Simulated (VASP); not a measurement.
# ErSc2Sb3 (P6/mmm) in VASP: relaxation of cell and atoms with PBE

Aim: the relaxation of cell and atoms of ErSc2Sb3 with PBE.

All numbers are computed with VASP 6.6.1; they aren't measurements. Logs are shortened: lines on timing, memory, paths and dates and some standing lists are left out, and cuts for length are marked.

## (1) The cell of the first run

Symmetry: P6/mmm, No. 191, hexagonal system. The conventional cell has a = 4.883 Å, b = 4.883 Å, c = 9.003 Å, α = 90.00°, β = 90.00°, γ = 120.00°. Within 3.3 Å of Er (site symmetry 6/mmm) lie 2 Sc at 2.50 Å. Within 2.7 Å of Sc (site symmetry 6mm) lie 1 Sb at 2.01 Å and 1 Er at 2.50 Å. Sb (site symmetry 6/mmm) has 2 Sc at 2.01 Å within 2.7 Å. Sb (site symmetry -6m2) has 6 Sb at 2.82 Å and 6 Sc at 3.46 Å within 3.7 Å.

The cell was generated, and may not be a known phase.

## (2) Relaxation of cell and atoms, PBE

INCAR reads:

```
SYSTEM = ErSc2Sb3
ALGO = Normal ; EDIFF = 1E-7
EDIFFG = -0.08 ; ENCUT = 500
GGA = PE ; GGA_COMPAT = .FALSE.
IBRION = 2 ; ISIF = 3
ISMEAR = 0 ; LASPH = .TRUE.
LCHARG = .FALSE. ; LMAXMIX = 6
LREAL = .FALSE. ; LWAVE = .FALSE.
NELM = 200 ; NELMIN = 4
NSW = 36 ; PREC = Accurate
SIGMA = 0.2
```

KPOINTS reads:

```
k-points
0
G
  4 4 2
  0 0 0
```

POSCAR reads:

```
ErSc2Sb3
1.0
    4.8826821800      0.0000000000      0.0000000000
   -2.4413410900      4.2285268000      0.0000000000
    0.0000000000      0.0000000000      9.0029206600
Er Sc Sb
1 2 3
Direct
    0.0000000000      0.0000000000      0.0000000000
    0.0000000000      0.0000000000      0.2772204300
    0.0000000000      0.0000000000      0.7227795700
    0.0000000000      0.0000000000      0.5000000000
    0.3333333300      0.6666666700      0.5000000000
    0.6666666700      0.3333333300      0.5000000000
```

Potentials or basis: VASP PAW PBE potentials, release 64 (Er_3, Sc_sv, Sb), 4f in core.

Launch:

```sh
cat potpaw_PBE.64/Er_3/POTCAR potpaw_PBE.64/Sc_sv/POTCAR potpaw_PBE.64/Sb/POTCAR > POTCAR
mpirun -np 1 vasp_std > vasp.out
```

OUTCAR:

```text
SYSTEM = ErSc2Sb3
   EDIFF = 1E-7
   EDIFFG = -0.08
   ENCUT = 500
   GGA = PE
   IBRION = 2
   ISIF = 3
   ISMEAR = 0
   LASPH = .TRUE.
   LREAL = .FALSE.
   NELM = 200
   NELMIN = 4
   NSW = 36
   PREC = Accurate

 ion  position               nearest neighbor table
   1  0.000  0.000  0.000-   2 2.50   3 2.50
   2  0.000  0.000  0.277-   4 2.01   1 2.50   5 3.46   6 3.46   5 3.46   6 3.46   6 3.46   5 3.46

   3  0.000  0.000  0.723-   4 2.01   1 2.50   5 3.46   6 3.46   5 3.46   6 3.46   6 3.46   5 3.46

   4  0.000  0.000  0.500-   2 2.01   3 2.01   5 2.82   6 2.82   5 2.82   6 2.82   6 2.82   5 2.82

   5  0.333  0.667  0.500-   6 2.82   4 2.82   6 2.82   4 2.82   4 2.82   6 2.82   2 3.46   3 3.46
                             2 3.46   3 3.46   2 3.46   3 3.46
   6  0.667  0.333  0.500-   5 2.82   4 2.82   5 2.82   4 2.82   4 2.82   5 2.82   2 3.46   3 3.46
                             3 3.46   2 3.46   3 3.46   2 3.46

  LATTYP: Found a hexagonal cell.
 ALAT       =     4.8826821800
 C/A-ratio  =     1.8438473626

  Lattice vectors:

 A1 = (   4.8826821800,   0.0000000000,   0.0000000000)
 A2 = (  -2.4413410900,   4.2285268000,   0.0000000000)
 A3 = (   0.0000000000,   0.0000000000,   9.0029206600)

Analysis of symmetry for initial positions (statically):
=====================================================================
 Subroutine PRICEL returns:
 Original cell was already a primitive cell.

 Routine SETGRP: Setting up the symmetry group for a
 hexagonal supercell.

 Subroutine GETGRP returns: Found 24 space group operations
 (whereof 24 operations were pure point group operations)
 out of a pool of 24 trial point group operations.

The static configuration has the point symmetry D_6h.

Analysis of symmetry for dynamics (positions and initial velocities):
=====================================================================
 Subroutine PRICEL returns:
 Original cell was already a primitive cell.

 Routine SETGRP: Setting up the symmetry group for a
 hexagonal supercell.

 Subroutine GETGRP returns: Found 24 space group operations
 (whereof 24 operations were pure point group operations)
 out of a pool of 24 trial point group operations.

The dynamic configuration has the point symmetry D_6h.

 Subroutine INISYM returns: Found 24 space group operations
 (whereof 24 operations are pure point group operations),
 and found     1 'primitive' translations

----------------------------------------------------------------------------------------

                                     Primitive cell

  volume of cell :     185.8793

  direct lattice vectors                    reciprocal lattice vectors
     4.882682180  0.000000000  0.000000000     0.204805466  0.118244491  0.000000000
    -2.441341090  4.228526800  0.000000000     0.000000000  0.236488982  0.000000000
     0.000000000  0.000000000  9.002920660     0.000000000  0.000000000  0.111075065

  length of vectors
     4.882682180  4.882682174  9.002920660     0.236488982  0.236488982  0.111075065

  position of ions in fractional coordinates (direct lattice)
     0.000000000  0.000000000  0.000000000
     0.000000000  0.000000000  0.277220430
     0.000000000  0.000000000  0.722779570
     0.000000000  0.000000000  0.500000000
     0.333333330  0.666666670  0.500000000
     0.666666670  0.333333330  0.500000000

  ion indices of the primitive-cell ions
   primitive index   ion index
                 1           1
                 2           2
                 3           3
                 4           4
                 5           5
                 6           6

----------------------------------------------------------------------------------------

 KPOINTS: k-points

Automatic generation of k-mesh.
 Grid dimensions read from file:
 generate k-points for:    4    4    2

 Generating k-lattice:

  Cartesian coordinates                     Fractional coordinates (reciprocal lattice)
     0.051201367  0.029561123  0.000000000     0.250000000  0.000000000  0.000000000
     0.000000000  0.059122246  0.000000000     0.000000000  0.250000000  0.000000000
     0.000000000  0.000000000  0.055537533     0.000000000  0.000000000  0.500000000

  Length of vectors
     0.059122246  0.059122246  0.055537533

  Shift w.r.t. Gamma in fractional coordinates (k-lattice)
     0.000000000  0.000000000  0.000000000

 Subroutine IBZKPT returns following result:
 ===========================================

 Found      8 irreducible k-points:

 Following reciprocal coordinates:
            Coordinates               Weight
  0.000000  0.000000  0.000000      1.000000
  0.250000  0.000000  0.000000      6.000000
  0.500000  0.000000  0.000000      3.000000
  0.250000  0.250000  0.000000      6.000000
  0.000000  0.000000  0.500000      1.000000
  0.250000  0.000000  0.500000      6.000000
  0.500000  0.000000  0.500000      3.000000
  0.250000  0.250000  0.500000      6.000000
   k-points           NKPTS =      8   k-points in BZ     NKDIM =      8   number of bands    NBANDS=     27
   number of dos      NEDOS =    301   number of ions     NIONS =      6
   total plane-waves  NPLWV =  90720
   dimension x,y,z NGX =    36 NGY =   36 NGZ =   70
   dimension x,y,z NGXF=    72 NGYF=   72 NGZF=  140
   ions per type =               1   2   3
   NGX,Y,Z   is equivalent  to a cutoff of  12.26, 12.26, 12.93 a.u.
   NGXF,Y,Z  is equivalent  to a cutoff of  24.51, 24.51, 25.85 a.u.
 SYSTEM =  ErSc2Sb3
   PREC   = accura    normal or accurate (medium, high low for compatibility)
   ISTART =      0    job   : 0-new  1-cont  2-samecut
   ICHARG =      2    charge: 1-file 2-atom 10-const
   ISPIN  =      1    spin polarized calculation?
   LNONCOLLINEAR =      F non collinear calculations
   LSORBIT =      F    spin-orbit coupling
   LASPH  =      T    aspherical Exc in radial PAW
   ENCUT  =  500.0 eV  36.75 Ry    6.06 a.u.   8.90  8.90 16.41*2*pi/ulx,y,z
   NELM   =    200;   NELMIN=  4; NELMDL= -5     # of ELM steps
   EDIFF  = 0.1E-06   stopping-criterion for ELM
   LREAL  =      F    real-space projection
   EDIFFG = -.8E-01   stopping-criterion for IOM
   NSW    =     36    number of steps for IOM
   IBRION =      2    ionic relax: 0-MD 1-quasi-New 2-CG
   NFREE  =      1    steps in history (QN), initial steepest desc. (CG)
   ISIF   =      3    stress and relaxation
   ISYM   =      2    0-nonsym 1-usesym 2-fastsym
   POTIM  = 0.5000    time-step for ionic-motion
   TEBEG  =    0.0;   TEEND  =   0.0 temperature during run
   PSTRESS=    0.0 pullay stress
   NELECT =      46.0000    total number of electrons
   NUPDOWN=      -1.0000    fix difference up-down
   EMIN   =  10.00;   EMAX   =-10.00  energy-range for DOS
   EFERMI =   0.00;   METHOD = LEGACY
   ISMEAR =     0;   SIGMA  =   0.20  broadening in eV -4-tet -1-fermi 0-gaus
   EFERMI_NEDOS =   21; number of points for ismear=-14 and -15
   IALGO  =     38    algorithm
   IMIX   =      4    mixing-type and parameters
     AMIX     =   0.40;   BMIX     =  1.00
     AMIX_MAG =   1.60;   BMIX_MAG =  1.00
  volume/ion in A,a.u.               =      30.98       209.06
  Fermi-wavevector in a.u.,A,eV,Ry     =   1.027820  1.942298 14.373388  1.056414
  Thomas-Fermi vector in A             =   2.161785
   LORBIT       =      0    0 simple, 1 ext, 2 COOP (PROOUT), +10 PAW based schemes
   GGA     = PE    functional components
   LHFCALC =     F    Hartree Fock is set to
   AEXX    =    0.0000 exact exchange contribution
   IVDW    =     0    specifies the selected vdW correction
   LEPSILON=     F    determine dielectric tensor
   LRPA    =     F    only Hartree local field effects (RPA)
 conjugate gradient relaxation of ions
 non-spin polarized calculation
 Gauss-broadening in eV      SIGMA  =   0.20
  energy-cutoff  :      500.00
  volume of cell :      185.88
 maximum number of plane-waves:      4757
 NGX is ok and might be reduce to    36

--------------------------------------- Ionic step        1  -------------------------------------------

 number of electron      46.0000003 magnetization

 Free energy of the ion-electron system (eV)
  ---------------------------------------------------
  ext. energy  EPLUGINS =         0.00000000
  ---------------------------------------------------
  free energy    TOTEN  =       -11.35940536 eV

  energy without entropy =      -11.26887215  energy(sigma->0) =      -11.31413875

 E-fermi :   4.8725     XC(G=0):  -8.8413

 val. band max:        4.7767423831   @ k =   0.5000   0.0000   0.5000
 cond. band min:       4.9573978686   @ k =   0.2500   0.2500   0.0000
 fundamental gap:      0.1806554855
 Fermi energy:         4.8724727014

 k-point     1 :       0.0000    0.0000    0.0000
  band No.  band energies     occupation
      1     -44.3981      2.00000
      2     -44.3327      2.00000
      3     -23.9759      2.00000
      4     -23.5594      2.00000
      5     -23.0842      2.00000
      6     -23.0842      2.00000
[... 342 lines left out ...]
  FREE ENERGIE OF THE ION-ELECTRON SYSTEM (eV)
  ---------------------------------------------------
  free  energy   TOTEN  =       -18.5962641160 eV

  energy  without entropy=      -18.1800210841  energy(sigma->0) =      -18.38814260

[... ionic steps 4 to 16 ...]

--------------------------------------- Ionic step       17  -------------------------------------------

 number of electron      45.9999982 magnetization

------------------------ aborting loop because EDIFF is reached ----------------------------------------

  FORCE on cell =-STRESS in cart. coord.  units (eV):
  Direction    XX          YY          ZZ          XY          YZ          ZX
  --------------------------------------------------------------------------------------
  -------------------------------------------------------------------------------------
  Total        0.0737322      0.0737322     -0.1707551      0.0000000      0.0000000      0.0000000
  in kB        0.4150365      0.4150365     -0.9611755      0.0000000      0.0000000      0.0000000
  external PRESSURE =      -0.0437009 kB  Pullay stress =       0.0000000 kB
[... 65 lines left out ...]
  energy  without entropy=      -22.0841232717  energy(sigma->0) =      -22.22331545

--------------------------------------- Ionic step       19  -------------------------------------------

 number of electron      45.9999992 magnetization

 Free energy of the ion-electron system (eV)
  ---------------------------------------------------
  ext. energy  EPLUGINS =         0.00000000
  ---------------------------------------------------
  free energy    TOTEN  =       -22.36355068 eV

  energy without entropy =      -22.08672788  energy(sigma->0) =      -22.22513928

 E-fermi :   2.1478     XC(G=0):  -7.3891

 val. band max:        2.1394641633   @ k =   0.5000   0.0000   0.0000
 cond. band min:       2.1571326626   @ k =   0.2500   0.2500   0.5000
 fundamental gap:      0.0176684993
 Fermi energy:         2.1477881925

 k-point     1 :       0.0000    0.0000    0.0000
  band No.  band energies     occupation
      1     -48.3752      2.00000
      2     -48.3748      2.00000
      3     -27.1453      2.00000
      4     -27.1453      2.00000
      5     -27.1448      2.00000
      6     -27.1448      2.00000
[... 262 lines left out ...]
  FREE ENERGIE OF THE ION-ELECTRON SYSTEM (eV)
  ---------------------------------------------------
  free  energy   TOTEN  =       -22.3635506837 eV

  energy  without entropy=      -22.0867278754  energy(sigma->0) =      -22.22513928

 reached required accuracy - stopping structural energy minimisation
```

Run time: 32 min. Hardware: 1 thread of Intel Xeon Platinum 8259CL at 2.50GHz (Skylake/Cascade Lake), shared host; peak memory 0.32 GiB.

Results:

| Item | Value |
| --- | --- |
| Free energy | -22.3636 eV |
| Relaxed volume | 47.64 Å³/atom |
| Relaxed cell | a = 5.396 Å, b = 5.396 Å, c = 11.338 Å, α = 90.00°, β = 90.00°, γ = 120.00° |
| Space group after relaxing (to 0.1 Å) | P6/mmm (No. 191) |
| Energy gained by relaxing | 1834.0 meV/atom |
| Ionic steps | 19 |
| Pressure after relaxing | 0.0 GPa |
| Largest force after relaxing | 0.004 eV/Å |
| Band gap on the k mesh | zero (bands 23 and 24 overlap by 0.29 eV) |

Forces on the atoms (eV/Å):
```
Er   0.000  0.000  0.000
Sc   0.000  0.000 -0.004
Sc   0.000  0.000  0.004
Sb   0.000  0.000  0.000
Sb   0.000  0.000  0.000
Sb   0.000  0.000  0.000
```

Stress tensor (GPa, compression positive):
```
-0.04  0.00  0.00
 0.00 -0.04  0.00
 0.00  0.00  0.07
```

Step by step:
```csv
step,energy change (eV),largest force (eV/Å),pressure (GPa),volume (Å³)
1,0.0000,17.4336,35.00,185.88
2,-6.9126,0.3744,-2.38,414.05
3,-7.2369,0.5351,-2.22,395.14
4,-7.5143,0.6862,-2.10,379.12
5,-9.4972,2.2365,0.59,273.58
6,-9.5892,1.8445,6.27,227.59
7,-9.6963,2.4257,2.26,254.24
8,-9.7461,2.3709,3.48,244.03
9,-9.7431,2.3922,3.23,245.94
10,-10.3865,1.7793,-0.04,275.14
11,-10.4926,1.4434,-1.59,299.77
12,-10.8266,0.9359,-0.94,292.88
13,-10.9165,0.0841,0.05,286.90
14,-10.9200,0.2813,-0.17,287.99
15,-10.9838,0.1790,-0.01,284.58
16,-10.9996,0.0957,0.20,281.75
17,-11.0029,0.0939,0.00,284.63
18,-11.0031,0.0934,-0.08,285.68
19,-11.0041,0.0042,-0.01,285.86
```

Final structure:
```yaml
crystal:
  lattice:
    - [5.39567, 0.00000, 0.00000]
    - [-2.69784, 4.67279, 0.00000]
    - [0.00000, 0.00000, 11.33782]
  atoms:
    - { symbol: Er, position: [0.00000, 0.00000, 0.00000] }
    - { symbol: Sc, position: [0.00000, 0.00000, 0.26297] }
    - { symbol: Sc, position: [0.00000, 0.00000, 0.73703] }
    - { symbol: Sb, position: [0.00000, 0.00000, 0.50000] }
    - { symbol: Sb, position: [0.33333, 0.66667, 0.50000] }
    - { symbol: Sb, position: [0.66667, 0.33333, 0.50000] }
```

Caveat: the k points lie up to 0.34 Å⁻¹ apart in the final cell; the volume moved by over 15 % at a fixed basis, so the end points are rough; spin-orbit coupling is left out, which moves the levels of the heavy elements; the 4f electrons are frozen in the core, so they carry no moment and show no levels. Spin polarisation is off, so any magnetic state and its effect on volume and gap are missing.
